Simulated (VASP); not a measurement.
# Hg (P6_3/mmc) in VASP: notebook

Runs on Hg. Level: PBE+D3(BJ). Tasks: single point, relaxation of shape and atoms at fixed volume.

Program: VASP 6.6.1. These are calculated values, not measurements. Logs are shortened: lines on timing, memory, paths and dates and some standing lists are left out, and cuts for length are marked.

**1. The cell of the first run**

Symmetry: P6_3/mmc, No. 194, hexagonal system. The conventional cell has a = 2.828 Å, b = 2.828 Å, c = 9.477 Å, α = 90.00°, β = 90.00°, γ = 120.00°. Hg (site symmetry -3m) has 12 Hg at 2.83 to 2.88 Å within 3.7 Å. Within 3.7 Å of Hg (site symmetry -6m2) lie 12 Hg at 2.83 to 2.88 Å.

**2. Single point, PBE+D3(BJ)**

INCAR

```
SYSTEM = Hg
PREC = Accurate ; ENCUT = 550
EDIFF = 1E-6 ; ISMEAR = 0
SIGMA = 0.1 ; LREAL = .FALSE.
LASPH = .TRUE. ; NELM = 120
ALGO = Normal ; ISIF = 2
LWAVE = .FALSE. ; LCHARG = .TRUE.
GGA = PE ; IVDW = 12
LELF = .TRUE. ; LVHAR = .TRUE.
NBANDS = 48 ; GGA_COMPAT = .FALSE.
```

KPOINTS

```
Automatic mesh
0
G
  18 18 6
  0 0 0
```

POSCAR

```
Hg
1.0
    2.8280489650      0.0000000000      0.0000000000
   -1.4140244825      2.4491622468      0.0000000000
    0.0000000000      0.0000000000      9.4772939121
Hg
4
Direct
    0.0000000000      0.0000000000      0.0000000000
    0.3333333333      0.6666666667      0.2500000000
    0.0000000000      0.0000000000      0.5000000000
    0.6666666667      0.3333333333      0.7500000000
```

Potentials or basis: VASP PAW PBE potentials, release 64 (Hg_sv_GW).

Started as:

```sh
$ cat potpaw_PBE.64/Hg_sv_GW/POTCAR > POTCAR
$ mpirun -np 1 vasp_std > vasp.out
```

OUTCAR:

```text
SYSTEM = Hg
   PREC = Accurate
   ENCUT = 550
   EDIFF = 1E-6
   ISMEAR = 0
   LREAL = .FALSE.
   LASPH = .TRUE.
   NELM = 120
   ISIF = 2
   GGA = PE
   IVDW = 12
 IVDW          = 12

 ion  position               nearest neighbor table
   1  0.000  0.000  0.000-   2 2.88   4 2.88   2 2.88   4 2.88   4 2.88   2 2.88
   2  0.333  0.667  0.250-   1 2.88   3 2.88   1 2.88   3 2.88   1 2.88   3 2.88
   3  0.000  0.000  0.500-   2 2.88   4 2.88   2 2.88   4 2.88   4 2.88   2 2.88
   4  0.667  0.333  0.750-   1 2.88   3 2.88   1 2.88   3 2.88   1 2.88   3 2.88

  LATTYP: Found a hexagonal cell.
 ALAT       =     2.8280489650
 C/A-ratio  =     3.3511774476

  Lattice vectors:

 A1 = (   2.8280489650,   0.0000000000,   0.0000000000)
 A2 = (  -1.4140244825,   2.4491622468,   0.0000000000)
 A3 = (   0.0000000000,   0.0000000000,   9.4772939121)

Analysis of symmetry for initial positions (statically):
=====================================================================
 Subroutine PRICEL returns:
 Original cell was already a primitive cell.

 Routine SETGRP: Setting up the symmetry group for a
 hexagonal supercell.

 Subroutine GETGRP returns: Found 24 space group operations
 (whereof 12 operations were pure point group operations)
 out of a pool of 24 trial point group operations.

The static configuration has the point symmetry D_3d.
 The point group associated with its full space group is D_6h.

Analysis of symmetry for dynamics (positions and initial velocities):
=====================================================================
 Subroutine PRICEL returns:
 Original cell was already a primitive cell.

 Routine SETGRP: Setting up the symmetry group for a
 hexagonal supercell.

 Subroutine GETGRP returns: Found 24 space group operations
 (whereof 12 operations were pure point group operations)
 out of a pool of 24 trial point group operations.

The dynamic configuration has the point symmetry D_3d.
 The point group associated with its full space group is D_6h.

 Subroutine INISYM returns: Found 24 space group operations
 (whereof 12 operations are pure point group operations),
 and found     1 'primitive' translations

----------------------------------------------------------------------------------------

                                     Primitive cell

  volume of cell :      65.6431

  direct lattice vectors                    reciprocal lattice vectors
     2.828048965  0.000000000  0.000000000     0.353600667  0.204151440  0.000000000
    -1.414024482  2.449162247  0.000000000     0.000000000  0.408302880  0.000000000
     0.000000000  0.000000000  9.477293912     0.000000000  0.000000000  0.105515352

  length of vectors
     2.828048965  2.828048965  9.477293912     0.408302880  0.408302880  0.105515352

  position of ions in fractional coordinates (direct lattice)
     0.000000000  0.000000000  0.000000000
     0.333333333  0.666666667  0.250000000
     0.000000000  0.000000000  0.500000000
     0.666666667  0.333333333  0.750000000

  ion indices of the primitive-cell ions
   primitive index   ion index
                 1           1
                 2           2
                 3           3
                 4           4

----------------------------------------------------------------------------------------

 KPOINTS: Automatic mesh

Automatic generation of k-mesh.
 Grid dimensions read from file:
 generate k-points for:   18   18    6

 Generating k-lattice:

  Cartesian coordinates                     Fractional coordinates (reciprocal lattice)
     0.019644481  0.011341747  0.000000000     0.055555556  0.000000000  0.000000000
     0.000000000  0.022683493  0.000000000     0.000000000  0.055555556  0.000000000
     0.000000000  0.000000000  0.017585892     0.000000000  0.000000000  0.166666667

  Length of vectors
     0.022683493  0.022683493  0.017585892

  Shift w.r.t. Gamma in fractional coordinates (k-lattice)
     0.000000000  0.000000000  0.000000000

 Subroutine IBZKPT returns following result:
 ===========================================

 Found    148 irreducible k-points:

 Following reciprocal coordinates:
            Coordinates               Weight
  0.000000  0.000000  0.000000      1.000000
  0.055556  0.000000  0.000000      6.000000
  0.111111  0.000000  0.000000      6.000000
  0.166667  0.000000  0.000000      6.000000
  0.222222  0.000000  0.000000      6.000000
  0.277778  0.000000  0.000000      6.000000
[... 16 lines left out ...]
  0.333333  0.111111  0.000000     12.000000
  0.388889  0.111111  0.000000     12.000000
 [... further k-points ...]
   k-points           NKPTS =    148   k-points in BZ     NKDIM =    148   number of bands    NBANDS=     48
   number of dos      NEDOS =    301   number of ions     NIONS =      4
   total plane-waves  NPLWV =  41472
   dimension x,y,z NGX =    24 NGY =   24 NGZ =   72
   dimension x,y,z NGXF=    48 NGYF=   48 NGZF=  144
   ions per type =               4
   NGX,Y,Z   is equivalent  to a cutoff of  14.11, 14.11, 12.63 a.u.
   NGXF,Y,Z  is equivalent  to a cutoff of  28.22, 28.22, 25.26 a.u.
 SYSTEM =  Hg
   PREC   = accura    normal or accurate (medium, high low for compatibility)
   ISTART =      0    job   : 0-new  1-cont  2-samecut
   ICHARG =      2    charge: 1-file 2-atom 10-const
   ISPIN  =      1    spin polarized calculation?
   LNONCOLLINEAR =      F non collinear calculations
   LSORBIT =      F    spin-orbit coupling
   LASPH  =      T    aspherical Exc in radial PAW
   ENCUT  =  550.0 eV  40.42 Ry    6.36 a.u.   5.41  5.41 18.12*2*pi/ulx,y,z
   NELM   =    120;   NELMIN=  2; NELMDL= -5     # of ELM steps
   EDIFF  = 0.1E-05   stopping-criterion for ELM
   LREAL  =      F    real-space projection
   EDIFFG = 0.1E-04   stopping-criterion for IOM
   NSW    =      0    number of steps for IOM
   IBRION =     -1    ionic relax: 0-MD 1-quasi-New 2-CG
   NFREE  =      0    steps in history (QN), initial steepest desc. (CG)
   ISIF   =      2    stress and relaxation
   ISYM   =      2    0-nonsym 1-usesym 2-fastsym
   POTIM  = 0.5000    time-step for ionic-motion
   TEBEG  =    0.0;   TEEND  =   0.0 temperature during run
   PSTRESS=    0.0 pullay stress
   NELECT =      80.0000    total number of electrons
   NUPDOWN=      -1.0000    fix difference up-down
   EMIN   =  10.00;   EMAX   =-10.00  energy-range for DOS
   EFERMI =   0.00;   METHOD = LEGACY
   ISMEAR =     0;   SIGMA  =   0.10  broadening in eV -4-tet -1-fermi 0-gaus
   EFERMI_NEDOS =   21; number of points for ismear=-14 and -15
   IALGO  =     38    algorithm
   IMIX   =      4    mixing-type and parameters
     AMIX     =   0.40;   BMIX     =  1.00
     AMIX_MAG =   1.60;   BMIX_MAG =  1.00
  volume/ion in A,a.u.               =      16.41       110.75
  Fermi-wavevector in a.u.,A,eV,Ry     =   1.748673  3.304512 41.604663  3.057856
  Thomas-Fermi vector in A             =   2.819734
   LORBIT       =      0    0 simple, 1 ext, 2 COOP (PROOUT), +10 PAW based schemes
   GGA     = PE    functional components
   LHFCALC =     F    Hartree Fock is set to
   AEXX    =    0.0000 exact exchange contribution
   IVDW    =    12    specifies the selected vdW correction
   LEPSILON=     F    determine dielectric tensor
   LRPA    =     F    only Hartree local field effects (RPA)
 non-spin polarized calculation
 Gauss-broadening in eV      SIGMA  =   0.10
  energy-cutoff  :      550.00
  volume of cell :       65.64
 maximum number of plane-waves:      1980
 NGX is ok and might be reduce to    24

 number of electron      80.0000004 magnetization

 Free energy of the ion-electron system (eV)
  ---------------------------------------------------
  ext. energy  EPLUGINS =         0.00000000
  ---------------------------------------------------
  free energy    TOTEN  =         3.44395811 eV

  energy without entropy =        3.45204066  energy(sigma->0) =        3.44799938

 E-fermi :  11.6739     XC(G=0): -13.6313

 val. band max:       11.6673392117   @ k =   0.4444   0.0000   0.3333
 cond. band min:      11.6774519641   @ k =   0.1667   0.0556   0.1667
 fundamental gap:      0.0101127523
 Fermi energy:        11.6738702962

 k-point     1 :       0.0000    0.0000    0.0000
  band No.  band energies     occupation
      1    -104.9622      2.00000
      2    -104.9601      2.00000
      3    -104.9548      2.00000
      4    -104.9527      2.00000
      5     -53.4032      2.00000
      6     -53.3232      2.00000
[... 40 lines left out ...]
     47      25.3395      0.00000
     48      25.6909      0.00000

 k-point     2 :       0.0556    0.0000    0.0000
  band No.  band energies     occupation
      1    -104.9619      2.00000
      2    -104.9598      2.00000
      3    -104.9545      2.00000
      4    -104.9525      2.00000
      5     -53.4017      2.00000
      6     -53.3235      2.00000
[... 40 lines left out ...]
     47      25.3003      0.00000
     48      25.7531      0.00000

 k-point     3 :       0.1111    0.0000    0.0000
  band No.  band energies     occupation
      1    -104.9612      2.00000
      2    -104.9592      2.00000
      3    -104.9539      2.00000
      4    -104.9520      2.00000
      5     -53.3971      2.00000
      6     -53.3249      2.00000
[... 40 lines left out ...]
     47      25.0827      0.00000
     48      25.3128      0.00000

 k-point     4 :       0.1667    0.0000    0.0000
  band No.  band energies     occupation
      1    -104.9600      2.00000
      2    -104.9583      2.00000
      3    -104.9530      2.00000
      4    -104.9513      2.00000
      5     -53.3896      2.00000
      6     -53.3308      2.00000
[... 958 lines left out ...]
     47      20.8015      0.00000
     48      21.2188      0.00000

 k-point    23 :       0.3333    0.1111    0.0000
  band No.  band energies     occupation
      1    -104.9541      2.00000
      2    -104.9536      2.00000
      3    -104.9483      2.00000
      4    -104.9478      2.00000
      5     -53.4065      2.00000
      6     -53.3973      2.00000
[... 40 lines left out ...]
     47      20.1938      0.00000
     48      20.5507      0.00000

 k-point    24 :       0.3889    0.1111    0.0000
  band No.  band energies     occupation
      1    -104.9533      2.00000
      2    -104.9530      2.00000
      3    -104.9477      2.00000
      4    -104.9474      2.00000
      5     -53.4176      2.00000
      6     -53.4076      2.00000
[... 40 lines left out ...]
     47      19.3169      0.00000
     48      20.1822      0.00000

 [... further k-points ...]

------------------------ aborting loop because EDIFF is reached ----------------------------------------

 Edisp (eV)   -2.57529

 E8    (eV) :    -1.1673

  FORCE on cell =-STRESS in cart. coord.  units (eV):
  Direction    XX          YY          ZZ          XY          YZ          ZX
  --------------------------------------------------------------------------------------
  -------------------------------------------------------------------------------------
  Total      20.36741    20.36741    20.34889     0.00000     0.00000     0.00000
  in kB     497.11577   497.11577   496.66384     0.00000     0.00000     0.00000
  external pressure =      496.97 kB  Pullay stress =        0.00 kB

 VOLUME and BASIS-vectors are now :
 -----------------------------------------------------------------------------
  energy-cutoff  :      550.00
  volume of cell :       65.64
      direct lattice vectors                 reciprocal lattice vectors
     2.828048965  0.000000000  0.000000000     0.353600667  0.204151440  0.000000000
    -1.414024482  2.449162247  0.000000000     0.000000000  0.408302880  0.000000000
     0.000000000  0.000000000  9.477293912     0.000000000  0.000000000  0.105515352

 POSITION                                       TOTAL-FORCE (eV/Angst)
 -----------------------------------------------------------------------------------
      0.00000      0.00000      0.00000        -0.000000      0.000000      0.000000
     -0.00000      1.63277      2.36932         0.000000     -0.000000     -0.000000
      0.00000      0.00000      4.73865         0.000000      0.000000      0.000000
      1.41402      0.81639      7.10797        -0.000000      0.000000      0.000000
 -----------------------------------------------------------------------------------
    total drift:                               -0.000000      0.000000      0.000000

  FREE ENERGIE OF THE ION-ELECTRON SYSTEM (eV)
  ---------------------------------------------------
  free  energy   TOTEN  =         0.8686643564 eV

  energy  without entropy=        0.8767469026  energy(sigma->0) =        0.87270563
```

Run time: 3 min. Hardware: 1 thread of Intel Xeon 6975P-C (Granite Rapids), shared host; peak memory 0.51 GiB.

Results:

```
Free energy                : 0.8687 eV
Pressure                   : 49.7 GPa
Band gap on the k mesh     : zero (bands 40 and 41 overlap by 2.16 eV)
Dispersion energy per atom : -0.644 eV
```

Levels at points of the mesh, in eV from the Fermi level:
| k point | band 38 | band 39 | band 40 | band 41 | band 42 | band 43 |
| --- | --- | --- | --- | --- | --- | --- |
| (0.00, 0.00, 0.00) | -6.97 | -6.97 | -4.27 | -1.45 | 7.29 | 7.33 |
| (0.50, 0.00, 0.00) | -2.92 | -2.84 | -2.41 | -0.29 | -0.04 | 2.74 |
| (0.00, 0.00, 0.50) | -7.17 | -6.95 | -6.95 | 2.16 | 2.16 | 11.48 |
| (0.50, 0.00, 0.50) | -3.43 | -2.52 | -2.52 | 0.49 | 0.49 | 1.85 |

Caveat: the cell stands under pressure; spin-orbit coupling is left out, which moves the levels of the heavy elements.

[end of part 1 of 2]

The gap in the log of VASP goes by the Fermi energy; the results here count the filled bands.